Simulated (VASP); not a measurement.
# CaF (P6_3mc) in VASP: single point with PBE

Aim: the single point of CaF with PBE.

Program: VASP 6.6.1. These are calculated values, not measurements. Logs are shortened: lines on timing, memory, paths and dates and some standing lists are left out, and cuts for length are marked.

## (1) The cell of the first run

It takes space group P6_3mc (No. 186, hexagonal). The conventional cell has a = 3.470 Å, b = 3.470 Å, c = 8.217 Å, α = 90.00°, β = 90.00°, γ = 120.00°. Ca (site symmetry 3m) has 4 F at 2.51 to 2.56 Å within 3.3 Å. F (site symmetry 3m) has 4 Ca at 2.51 to 2.56 Å within 3.3 Å.

## (2) Single point, PBE (Br replaced by F, lengths x 0.872, strained)

INCAR

```
SYSTEM = CaF
PREC = Accurate ; ENCUT = 600
EDIFF = 1E-6 ; ISMEAR = 0
SIGMA = 0.1 ; LREAL = .FALSE.
LASPH = .TRUE. ; NELM = 120
ALGO = Normal ; ISIF = 2
LWAVE = .FALSE. ; LCHARG = .FALSE.
GGA = PE ; NBANDS = 25
GGA_COMPAT = .FALSE.
```

KPOINTS

```
regular mesh
0
G
  6 6 2
  0 0 0
```

POSCAR

```
CaF
1.0
    3.4696432853      0.0000000000      0.0000000000
   -1.7348216426      3.0047992271      0.0000000000
    0.0000000000      0.0000000000      8.2168488381
Ca F
2 2
Direct
    0.3333333300      0.6666666700      0.3405120000
    0.6666666700      0.3333333300      0.8405120000
    0.3333333300      0.6666666700      0.0344880000
    0.6666666700      0.3333333300      0.5344880000
```

Potentials or basis: VASP PAW PBE potentials, release 64 (Ca_sv, F).

Run with:

```bash
> cat potpaw_PBE.64/Ca_sv/POTCAR potpaw_PBE.64/F/POTCAR > POTCAR
> mpirun -np 1 vasp_std > vasp.out
```

OUTCAR:

```text
SYSTEM = CaF
   PREC = Accurate
   ENCUT = 600
   EDIFF = 1E-6
   ISMEAR = 0
   LREAL = .FALSE.
   LASPH = .TRUE.
   NELM = 120
   ISIF = 2
   GGA = PE

 ion  position               nearest neighbor table
   1  0.333  0.667  0.341-   3 2.51
   2  0.667  0.333  0.841-   4 2.51
   3  0.333  0.667  0.034-   1 2.51
   4  0.667  0.333  0.534-   2 2.51

  LATTYP: Found a hexagonal cell.
 ALAT       =     3.4696432853
 C/A-ratio  =     2.3682114161

  Lattice vectors:

 A1 = (   3.4696432853,   0.0000000000,   0.0000000000)
 A2 = (  -1.7348216426,   3.0047992271,   0.0000000000)
 A3 = (   0.0000000000,   0.0000000000,   8.2168488381)

Analysis of symmetry for initial positions (statically):
=====================================================================
 Subroutine PRICEL returns:
 Original cell was already a primitive cell.

 Routine SETGRP: Setting up the symmetry group for a
 hexagonal supercell.

 Subroutine GETGRP returns: Found 12 space group operations
 (whereof  6 operations were pure point group operations)
 out of a pool of 24 trial point group operations.

The static configuration has the point symmetry C_3v.
 The point group associated with its full space group is C_6v.

Analysis of symmetry for dynamics (positions and initial velocities):
=====================================================================
 Subroutine PRICEL returns:
 Original cell was already a primitive cell.

 Routine SETGRP: Setting up the symmetry group for a
 hexagonal supercell.

 Subroutine GETGRP returns: Found 12 space group operations
 (whereof  6 operations were pure point group operations)
 out of a pool of 24 trial point group operations.

The dynamic configuration has the point symmetry C_3v.
 The point group associated with its full space group is C_6v.

 Subroutine INISYM returns: Found 12 space group operations
 (whereof  6 operations are pure point group operations),
 and found     1 'primitive' translations

----------------------------------------------------------------------------------------

                                     Primitive cell

  volume of cell :      85.6654

[... 75 lines left out ...]
   ISPIN  =      1    spin polarized calculation?
   LNONCOLLINEAR =      F non collinear calculations
   LSORBIT =      F    spin-orbit coupling
   LASPH  =      T    aspherical Exc in radial PAW
   ENCUT  =  600.0 eV  44.10 Ry    6.64 a.u.   6.93  6.93 16.41*2*pi/ulx,y,z
   NELM   =    120;   NELMIN=  2; NELMDL= -5     # of ELM steps
   EDIFF  = 0.1E-05   stopping-criterion for ELM
   LREAL  =      F    real-space projection
   EDIFFG = 0.1E-04   stopping-criterion for IOM
   NSW    =      0    number of steps for IOM
   IBRION =     -1    ionic relax: 0-MD 1-quasi-New 2-CG
   NFREE  =      0    steps in history (QN), initial steepest desc. (CG)
   ISIF   =      2    stress and relaxation
   ISYM   =      2    0-nonsym 1-usesym 2-fastsym
   POTIM  = 0.5000    time-step for ionic-motion
   TEBEG  =    0.0;   TEEND  =   0.0 temperature during run
   PSTRESS=    0.0 pullay stress
   NELECT =      34.0000    total number of electrons
   NUPDOWN=      -1.0000    fix difference up-down
   EMIN   =  10.00;   EMAX   =-10.00  energy-range for DOS
   EFERMI =   0.00;   METHOD = LEGACY
   ISMEAR =     0;   SIGMA  =   0.10  broadening in eV -4-tet -1-fermi 0-gaus
   EFERMI_NEDOS =   21; number of points for ismear=-14 and -15
   IALGO  =     38    algorithm
   IMIX   =      4    mixing-type and parameters
     AMIX     =   0.40;   BMIX     =  1.00
     AMIX_MAG =   1.60;   BMIX_MAG =  1.00
  volume/ion in A,a.u.               =      21.42       144.52
  Fermi-wavevector in a.u.,A,eV,Ry     =   1.203093  2.273517 19.693525  1.447433
  Thomas-Fermi vector in A             =   2.338856
   LORBIT       =      0    0 simple, 1 ext, 2 COOP (PROOUT), +10 PAW based schemes
   GGA     = PE    functional components
   LHFCALC =     F    Hartree Fock is set to
   AEXX    =    0.0000 exact exchange contribution
   IVDW    =     0    specifies the selected vdW correction
   LEPSILON=     F    determine dielectric tensor
   LRPA    =     F    only Hartree local field effects (RPA)
 non-spin polarized calculation
 Gauss-broadening in eV      SIGMA  =   0.10
  energy-cutoff  :      600.00
  volume of cell :       85.67
 maximum number of plane-waves:      2878
 NGX is ok and might be reduce to    28

 number of electron      34.0000000 magnetization

 Free energy of the ion-electron system (eV)
  ---------------------------------------------------
  ext. energy  EPLUGINS =         0.00000000
  ---------------------------------------------------
  free energy    TOTEN  =       -16.98810867 eV

  energy without entropy =      -16.97843738  energy(sigma->0) =      -16.98327303

 E-fermi :   3.0961     XC(G=0):  -8.5489

 val. band max:        3.0889071964   @ k =   0.3333   0.0000   0.0000
 cond. band min:       3.2549972841   @ k =   0.5000   0.0000   0.0000
 fundamental gap:      0.1660900877
 Fermi energy:         3.0961081035

 k-point     1 :       0.0000    0.0000    0.0000
  band No.  band energies     occupation
      1     -39.0080      2.00000
      2     -39.0049      2.00000
      3     -21.6785      2.00000
      4     -21.3803      2.00000
      5     -19.8842      2.00000
      6     -19.8842      2.00000
[... 381 lines left out ...]
     24       6.5156      0.00000
     25       7.3539      0.00000

------------------------ aborting loop because EDIFF is reached ----------------------------------------

  FORCE on cell =-STRESS in cart. coord.  units (eV):
  Direction    XX          YY          ZZ          XY          YZ          ZX
  --------------------------------------------------------------------------------------
  -------------------------------------------------------------------------------------
  Total        2.4698420      2.4698420     -5.6771764      0.0000000     -0.0000000      0.0000000
  in kB       46.1927869     46.1927869   -106.1786965      0.0000000     -0.0000000      0.0000000
  external PRESSURE =      -4.5977076 kB  Pullay stress =       0.0000000 kB

 VOLUME and BASIS-vectors are now :
 -----------------------------------------------------------------------------
  energy-cutoff  :      600.00
  volume of cell :       85.67
      direct lattice vectors                 reciprocal lattice vectors
     3.469643285  0.000000000  0.000000000     0.288214066  0.166400469  0.000000000
    -1.734821643  3.004799227  0.000000000     0.000000000  0.332800938  0.000000000
     0.000000000  0.000000000  8.216848838     0.000000000  0.000000000  0.121701156

 POSITION                                       TOTAL-FORCE (eV/Angst)
 -----------------------------------------------------------------------------------
     -0.00000      2.00320      2.79794         0.000000     -0.000000      0.238754
      1.73482      1.00160      6.90636        -0.000000      0.000000      0.238754
     -0.00000      2.00320      0.28338         0.000000      0.000000     -0.238754
      1.73482      1.00160      4.39181        -0.000000     -0.000000     -0.238754
 -----------------------------------------------------------------------------------
    total drift:                                0.000007     -0.000004      0.000251

  FREE ENERGIE OF THE ION-ELECTRON SYSTEM (eV)
  ---------------------------------------------------
  free  energy   TOTEN  =       -16.9881086669 eV

  energy  without entropy=      -16.9784373844  energy(sigma->0) =      -16.98327303
```

OSZICAR:

```text
N       E                     dE             d eps       ncg     rms          rms(c)
DAV:   1     0.377090273276E+03    0.37709E+03   -0.18815E+04   700   0.146E+03
DAV:   2     0.142419791501E+02   -0.36285E+03   -0.35199E+03   775   0.411E+02
DAV:   3    -0.153941241924E+02   -0.29636E+02   -0.29170E+02   920   0.113E+02
DAV:   4    -0.184317668490E+02   -0.30376E+01   -0.30270E+01  1172   0.220E+01
DAV:   5    -0.184645788472E+02   -0.32812E-01   -0.32800E-01   900   0.284E+00    0.793E+00
DAV:   6    -0.170061315854E+02    0.14584E+01   -0.75339E+00   832   0.136E+01    0.351E+00
DAV:   7    -0.169898773442E+02    0.16254E-01   -0.45026E-01  1010   0.404E+00    0.183E+00
DAV:   8    -0.169858692864E+02    0.40081E-02   -0.81792E-02   844   0.230E+00    0.321E-01
DAV:   9    -0.169873624032E+02   -0.14931E-02   -0.13285E-02   990   0.728E-01    0.114E-01
DAV:  10    -0.169880792034E+02   -0.71680E-03   -0.19368E-03   947   0.271E-01    0.400E-02
DAV:  11    -0.169881255428E+02   -0.46339E-04   -0.12438E-04   895   0.743E-02    0.364E-02
DAV:  12    -0.169881100662E+02    0.15477E-04   -0.10083E-04   944   0.791E-02    0.529E-03
DAV:  13    -0.169881090958E+02    0.97034E-06   -0.12599E-05   963   0.234E-02    0.395E-03
DAV:  14    -0.169881086669E+02    0.42893E-06   -0.54920E-07   526   0.574E-03
   1 F= -.16988109E+02 E0= -.16983273E+02  d E =-.967128E-02
```

stdout:

```text
POSCAR found type information on POSCAR CaF
 POSCAR found :  2 types and       4 ions
 scaLAPACK will be used
 LDA part: xc-table for (Slater+PW92), standard interpolation
 POSCAR, INCAR and KPOINTS ok, starting setup
 FFT: planning ... GRIDC
 FFT: planning ... GRID_SOFT
 FFT: planning ... GRID
 WAVECAR not read
 entering main loop
```

Run time: 46 s. Hardware: 1 thread of Intel Xeon 8481C, shared host; peak memory 0.23 GiB.

What came out:

```yaml
Free_energy: -16.9881 eV
Pressure: -0.5 GPa
Largest_force: 0.239 eV/Å
Band_gap_on_the_k_mesh: zero (bands 17 and 18 overlap by 2.58 eV)
```

Forces on the atoms (eV/Å):
```
Ca   0.000  0.000  0.239
Ca   0.000  0.000  0.239
F    0.000  0.000 -0.239
F    0.000  0.000 -0.239
```

Levels at points of the mesh, in eV from the Fermi level:
| k point | band 16 | band 17 | band 18 | band 19 | band 20 | band 21 |
| --- | --- | --- | --- | --- | --- | --- |
| (0.00, 0.00, 0.00) | -5.61 | -2.33 | -0.98 | 2.24 | 2.50 | 2.50 |
| (0.50, 0.00, 0.00) | -5.74 | 0.16 | 0.27 | 1.33 | 1.37 | 3.01 |
| (0.00, 0.00, 0.50) | -5.64 | -1.67 | -1.67 | 2.30 | 2.30 | 2.55 |
| (0.50, 0.00, 0.50) | -5.79 | 0.23 | 0.23 | 1.34 | 1.34 | 3.42 |

Caveat: the k points lie up to 0.38 Å⁻¹ apart, too coarse for converged energies and pressures of a metal; the cell differs from its parent crystal (Br replaced by F, lengths x 0.872, strained).

The gap in the log of VASP goes by the Fermi energy; the results here count the filled bands.